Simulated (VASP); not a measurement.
SrTa2O6 (a cell with a defect), 9 atoms in the cell. The cell holds a defect, 9 atoms: a = 7.971 Å, b = 3.985 Å, c = 3.985 Å, α = 90.00°, β = 90.00°, γ = 90.00°. 

- Program: VASP 6.6.1
- Task: single point
- Functional: RPBE
- Potentials or basis: VASP PAW PBE potentials, release 64 (Sr_sv, Ta_pv, O)
- Cutoff: 520 eV
- k mesh: 2 × 2 × 2, shifted
- Occupations: fermi-dirac, width 0.05 eV
- Spin: collinear spin, ferromagnetic start
- Starting moments: [3.0, 0.0, 0.0, 0.0, 0.0, 0.0, 0.0, 0.0, 0.0] μB
- Dipole correction: no
- Charge: -1
- Further INCAR settings: ALGO = Normal; EDIFF = 1e-06; NBANDS = 48; NELECT = 69.0

Potentials or basis: VASP PAW PBE potentials, release 64 (Sr_sv, Ta_pv, O).

Launch:

```console
$ cat potpaw_PBE.64/Sr_sv/POTCAR potpaw_PBE.64/Ta_pv/POTCAR potpaw_PBE.64/O/POTCAR > POTCAR
$ mpirun -np 1 vasp_std > vasp.out
```

Hardware: 1 thread of Intel Xeon 6975P-C (shared host).

Problem. Estimate the wall time of this run.

Solution. It took 70 s on 1 thread of Intel Xeon 6975P-C (shared host), peak memory 0.28 GiB. Counts: scf iterations 17, k points 4.
